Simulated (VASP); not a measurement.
# GaCuSe2 (I-42d) in VASP: single point with PBEsol

Aim: the single point of GaCuSe2 with PBEsol.

Everything below comes from runs of VASP 6.6.1. Logs are shortened: lines on timing, memory, paths and dates and some standing lists are left out, and cuts for length are marked.

### Step 1. The cell of the first run

Symmetry: I-42d, No. 122, tetragonal system. Conventional cell: a = 5.564 Å, b = 5.564 Å, c = 11.086 Å, α = 90.00°, β = 90.00°, γ = 90.00°. Ga (site symmetry -4) has 4 Se at 2.43 Å within 3.2 Å. Within 3.1 Å of Cu (site symmetry -4) lie 4 Se at 2.38 Å. Se (site symmetry 2) has 2 Cu at 2.38 Å and 2 Ga at 2.43 Å within 3.1 Å.

### Step 2. Single point, PBEsol

INCAR reads:

```
SYSTEM = GaCuSe2
PREC = Accurate ; ENCUT = 520
EDIFF = 1E-6 ; ISMEAR = 0
SIGMA = 0.1 ; LREAL = .FALSE.
LASPH = .TRUE. ; NELM = 100
ALGO = Normal ; ISIF = 2
LWAVE = .FALSE. ; LCHARG = .FALSE.
GGA = PS ; NBANDS = 46
```

KPOINTS reads:

```
regular mesh
0
G
  6 6 6
  0 0 0
```

POSCAR reads:

```
GaCuSe2
1.0
   -2.7819852956      2.7819852956      5.5430258845
    2.7819852956     -2.7819852956      5.5430258845
    2.7819852956      2.7819852956     -5.5430258845
Ga Cu Se
2 2 4
Direct
    0.5000000000      0.5000000000      0.0000000000
    0.2500000000      0.7500000000      0.5000000000
    0.0000000000      0.0000000000      0.0000000000
    0.7500000000      0.2500000000      0.5000000000
    0.3750000000      0.3669031900      0.4919031900
    0.6330968100      0.1250000000      0.0080968100
    0.8750000000      0.8830968100      0.5080968100
    0.1169031900      0.6250000000      0.9919031900
```

Potentials or basis: VASP PAW PBE potentials, release 64 (Ga_d, Cu, Se).

On the command line:

```console
cat potpaw_PBE.64/Ga_d/POTCAR potpaw_PBE.64/Cu/POTCAR potpaw_PBE.64/Se/POTCAR > POTCAR
mpirun -np 1 vasp_std > vasp.out
```

OUTCAR:

```text
SYSTEM = GaCuSe2
   PREC = Accurate
   ENCUT = 520
   EDIFF = 1E-6
   ISMEAR = 0
   LREAL = .FALSE.
   LASPH = .TRUE.
   NELM = 100
   ISIF = 2
   GGA = PS

 ion  position               nearest neighbor table
   1  0.500  0.500  0.000-   7 2.43   6 2.43   8 2.43   5 2.43
   2  0.250  0.750  0.500-   6 2.43   5 2.43   7 2.43   8 2.43
   3  0.000  0.000  0.000-   7 2.38   8 2.38   5 2.38   6 2.38
   4  0.750  0.250  0.500-   5 2.38   6 2.38   7 2.38   8 2.38
   5  0.375  0.367  0.492-   4 2.38   3 2.38   1 2.43   2 2.43
   6  0.633  0.125  0.008-   4 2.38   3 2.38   2 2.43   1 2.43
   7  0.875  0.883  0.508-   3 2.38   4 2.38   1 2.43   2 2.43
   8  0.117  0.625  0.992-   3 2.38   4 2.38   2 2.43   1 2.43

  LATTYP: Found a body centered tetragonal cell.
 ALAT       =     5.5639705912
 C/A-ratio  =     1.9924713093

  Lattice vectors:

 A1 = (  -2.7819852956,   2.7819852956,   5.5430258845)
 A2 = (   2.7819852956,  -2.7819852956,   5.5430258845)
 A3 = (   2.7819852956,   2.7819852956,  -5.5430258845)

Analysis of symmetry for initial positions (statically):
=====================================================================
 Subroutine PRICEL returns:
 Original cell was already a primitive cell.

 Routine SETGRP: Setting up the symmetry group for a
 body centered tetragonal supercell.

 Subroutine GETGRP returns: Found  8 space group operations
 (whereof  4 operations were pure point group operations)
 out of a pool of 16 trial point group operations.

The static configuration has the point symmetry S_4 .
 The point group associated with its full space group is D_2d.

Analysis of symmetry for dynamics (positions and initial velocities):
=====================================================================
 Subroutine PRICEL returns:
 Original cell was already a primitive cell.

 Routine SETGRP: Setting up the symmetry group for a
 body centered tetragonal supercell.

 Subroutine GETGRP returns: Found  8 space group operations
 (whereof  4 operations were pure point group operations)
 out of a pool of 16 trial point group operations.

The dynamic configuration has the point symmetry S_4 .
 The point group associated with its full space group is D_2d.

 Subroutine INISYM returns: Found  8 space group operations
 (whereof  4 operations are pure point group operations),
 and found     1 'primitive' translations

----------------------------------------------------------------------------------------

                                     Primitive cell

  volume of cell :     171.5997

  direct lattice vectors                    reciprocal lattice vectors
    -2.781985296  2.781985296  5.543025884     0.000000000  0.179727765  0.090203439
     2.781985296 -2.781985296  5.543025884     0.179727765  0.000000000  0.090203439
     2.781985296  2.781985296 -5.543025884     0.179727765  0.179727765  0.000000000

  length of vectors
     6.797353921  6.797353921  6.797353921     0.201093834  0.201093834  0.254173443

  position of ions in fractional coordinates (direct lattice)
     0.500000000  0.500000000  0.000000000
     0.250000000  0.750000000  0.500000000
     0.000000000  0.000000000  0.000000000
     0.750000000  0.250000000  0.500000000
     0.375000000  0.366903190  0.491903190
     0.633096810  0.125000000  0.008096810
     0.875000000  0.883096810  0.508096810
     0.116903190  0.625000000  0.991903190

  ion indices of the primitive-cell ions
   primitive index   ion index
                 1           1
                 2           2
                 3           3
                 4           4
                 5           5
                 6           6
                 7           7
                 8           8

----------------------------------------------------------------------------------------

 KPOINTS: regular mesh

Automatic generation of k-mesh.
 Grid dimensions read from file:
 generate k-points for:    6    6    6

 Generating k-lattice:

  Cartesian coordinates                     Fractional coordinates (reciprocal lattice)
     0.000000000  0.029954628  0.015033907     0.166666667  0.000000000 -0.000000000
     0.029954628  0.000000000  0.015033907     0.000000000  0.166666667 -0.000000000
     0.029954628  0.029954628  0.000000000     0.000000000  0.000000000  0.166666667

  Length of vectors
     0.033515639  0.033515639  0.042362241

  Shift w.r.t. Gamma in fractional coordinates (k-lattice)
     0.000000000  0.000000000  0.000000000

 Subroutine IBZKPT returns following result:
 ===========================================

 Found     30 irreducible k-points:

 Following reciprocal coordinates:
            Coordinates               Weight
  0.000000  0.000000  0.000000      1.000000
  0.166667  0.000000  0.000000      8.000000
  0.333333 -0.000000  0.000000      8.000000
  0.500000 -0.000000  0.000000      4.000000
  0.166667  0.166667  0.000000      8.000000
  0.333333  0.166667  0.000000     16.000000
[... 16 lines left out ...]
 -0.333333 -0.333333  0.166667      8.000000
 -0.166667 -0.333333  0.166667      8.000000
 [... further k-points ...]
   k-points           NKPTS =     30   k-points in BZ     NKDIM =     30   number of bands    NBANDS=     46
   number of dos      NEDOS =    301   number of ions     NIONS =      8
   total plane-waves  NPLWV = 157464
   dimension x,y,z NGX =    54 NGY =   54 NGZ =   54
   dimension x,y,z NGXF=   108 NGYF=  108 NGZF=  108
   ions per type =               2   2   4
   NGX,Y,Z   is equivalent  to a cutoff of  13.21, 13.21, 13.21 a.u.
   NGXF,Y,Z  is equivalent  to a cutoff of  26.41, 26.41, 26.41 a.u.
 SYSTEM =  GaCuSe2
   PREC   = accura    normal or accurate (medium, high low for compatibility)
   ISTART =      0    job   : 0-new  1-cont  2-samecut
   ICHARG =      2    charge: 1-file 2-atom 10-const
   ISPIN  =      1    spin polarized calculation?
   LNONCOLLINEAR =      F non collinear calculations
   LSORBIT =      F    spin-orbit coupling
   LASPH  =      T    aspherical Exc in radial PAW
   ENCUT  =  520.0 eV  38.22 Ry    6.18 a.u.  12.64 12.64 12.64*2*pi/ulx,y,z
   NELM   =    100;   NELMIN=  2; NELMDL= -5     # of ELM steps
   EDIFF  = 0.1E-05   stopping-criterion for ELM
   LREAL  =      F    real-space projection
   EDIFFG = 0.1E-04   stopping-criterion for IOM
   NSW    =      0    number of steps for IOM
   IBRION =     -1    ionic relax: 0-MD 1-quasi-New 2-CG
   NFREE  =      0    steps in history (QN), initial steepest desc. (CG)
   ISIF   =      2    stress and relaxation
   ISYM   =      2    0-nonsym 1-usesym 2-fastsym
   POTIM  = 0.5000    time-step for ionic-motion
   TEBEG  =    0.0;   TEEND  =   0.0 temperature during run
   PSTRESS=    0.0 pullay stress
   NELECT =      72.0000    total number of electrons
   NUPDOWN=      -1.0000    fix difference up-down
   EMIN   =  10.00;   EMAX   =-10.00  energy-range for DOS
   EFERMI =   0.00;   METHOD = LEGACY
   ISMEAR =     0;   SIGMA  =   0.10  broadening in eV -4-tet -1-fermi 0-gaus
   EFERMI_NEDOS =   21; number of points for ismear=-14 and -15
   IALGO  =     38    algorithm
   IMIX   =      4    mixing-type and parameters
     AMIX     =   0.40;   BMIX     =  1.00
     AMIX_MAG =   1.60;   BMIX_MAG =  1.00
  volume/ion in A,a.u.               =      21.45       144.75
  Fermi-wavevector in a.u.,A,eV,Ry     =   1.225595  2.316038 20.437065  1.502082
  Thomas-Fermi vector in A             =   2.360627
   LORBIT       =      0    0 simple, 1 ext, 2 COOP (PROOUT), +10 PAW based schemes
   GGA     = PS    functional components
   LHFCALC =     F    Hartree Fock is set to
   AEXX    =    0.0000 exact exchange contribution
   IVDW    =     0    specifies the selected vdW correction
   LEPSILON=     F    determine dielectric tensor
   LRPA    =     F    only Hartree local field effects (RPA)
 non-spin polarized calculation
 Gauss-broadening in eV      SIGMA  =   0.10
  energy-cutoff  :      520.00
  volume of cell :      171.60
 maximum number of plane-waves:      4672
 NGX is ok and might be reduce to    54
   NGX = 25   NGY = 25   NGZ = 25

 number of electron      72.0000013 magnetization

 Free energy of the ion-electron system (eV)
  ---------------------------------------------------
  ext. energy  EPLUGINS =         0.00000000
  ---------------------------------------------------
  free energy    TOTEN  =       -34.40631390 eV

  energy without entropy =      -34.40596678  energy(sigma->0) =      -34.40614034

 E-fermi :   4.1369     XC(G=0):  -9.9038

 val. band max:        4.0561164339   @ k =   0.0000   0.0000   0.0000
 cond. band min:       4.2086216140   @ k =   0.0000   0.0000   0.0000
 fundamental gap:      0.1525051802
 Fermi energy:         4.1369307413

 k-point     1 :       0.0000    0.0000    0.0000
  band No.  band energies     occupation
      1     -11.4661      2.00000
      2     -11.4645      2.00000
      3     -11.4645      2.00000
      4     -11.3097      2.00000
      5     -11.2945      2.00000
      6     -11.2945      2.00000
[... 38 lines left out ...]
     45       8.9213      0.00000
     46       9.2168      0.00000

 k-point     2 :       0.1667    0.0000    0.0000
  band No.  band energies     occupation
      1     -11.4711      2.00000
      2     -11.4665      2.00000
      3     -11.4601      2.00000
      4     -11.3186      2.00000
      5     -11.3024      2.00000
      6     -11.2932      2.00000
[... 38 lines left out ...]
     45       9.0422      0.00000
     46       9.4997      0.00000

 k-point     3 :       0.3333   -0.0000    0.0000
  band No.  band energies     occupation
      1     -11.4812      2.00000
      2     -11.4703      2.00000
      3     -11.4487      2.00000
      4     -11.3436      2.00000
      5     -11.3060      2.00000
      6     -11.2912      2.00000
[... 1018 lines left out ...]
     45       9.6050      0.00000
     46       9.6647      0.00000

 k-point    24 :      -0.1667   -0.3333    0.1667
  band No.  band energies     occupation
      1     -11.4723      2.00000
      2     -11.4682      2.00000
      3     -11.4496      2.00000
      4     -11.3532      2.00000
      5     -11.2950      2.00000
      6     -11.2901      2.00000
[... 38 lines left out ...]
     45       9.0818      0.00000
     46       9.4392      0.00000

 [... further k-points ...]

------------------------ aborting loop because EDIFF is reached ----------------------------------------

  FORCE on cell =-STRESS in cart. coord.  units (eV):
  Direction    XX          YY          ZZ          XY          YZ          ZX
  --------------------------------------------------------------------------------------
  -------------------------------------------------------------------------------------
  Total        0.3269391      0.3269391      0.2309365      0.0000000      0.0000000      0.0000000
  in kB        3.0525364      3.0525364      2.1561881      0.0000000      0.0000000      0.0000000
  external PRESSURE =       2.7537536 kB  Pullay stress =       0.0000000 kB

 VOLUME and BASIS-vectors are now :
 -----------------------------------------------------------------------------
  energy-cutoff  :      520.00
  volume of cell :      171.60
      direct lattice vectors                 reciprocal lattice vectors
    -2.781985296  2.781985296  5.543025884     0.000000000  0.179727765  0.090203439
     2.781985296 -2.781985296  5.543025884     0.179727765  0.000000000  0.090203439
     2.781985296  2.781985296 -5.543025884     0.179727765  0.179727765  0.000000000

 POSITION                                       TOTAL-FORCE (eV/Angst)
 -----------------------------------------------------------------------------------
      0.00000      0.00000      5.54303         0.000000      0.000000     -0.000000
      2.78199      0.00000      2.77151         0.000000      0.000000     -0.000000
      0.00000      0.00000      0.00000         0.000000     -0.000000      0.000000
      0.00000      2.78199      2.77151         0.000000      0.000000      0.000000
      1.34594      1.39099      1.38576         0.016341      0.000000     -0.000000
     -1.39099      1.43604      4.15727         0.000000     -0.016341      0.000000
      1.43604      1.39099      6.92878        -0.016341     -0.000000      0.000000
      4.17298      1.34594     -1.38576         0.000000      0.016341     -0.000000
 -----------------------------------------------------------------------------------
    total drift:                                0.000003      0.000003      0.000002

  FREE ENERGIE OF THE ION-ELECTRON SYSTEM (eV)
  ---------------------------------------------------
  free  energy   TOTEN  =       -34.4063139014 eV

  energy  without entropy=      -34.4059667800  energy(sigma->0) =      -34.40614034
```

It took 3.7 min on 1 thread of AMD EPYC 9R45 (Zen 5), shared host; peak memory 0.48 GiB.

What came out:

| Quantity | Value |
| --- | --- |
| Free energy | -34.4063 eV |
| Pressure | 0.3 GPa |
| Largest force | 0.016 eV/Å |
| Band gap on the k mesh | 0.15 eV |

Forces on the atoms (eV/Å):
```
Ga   0.000  0.000  0.000
Ga   0.000  0.000  0.000
Cu   0.000  0.000  0.000
Cu   0.000  0.000  0.000
Se   0.016  0.000  0.000
Se   0.000 -0.016  0.000
Se  -0.016  0.000  0.000
Se   0.000  0.016  0.000
```

Caveat: semilocal functionals underestimate gaps, and a narrow one can read as zero; the PAW data sets were made with another functional, which shifts forces and pressure a little.
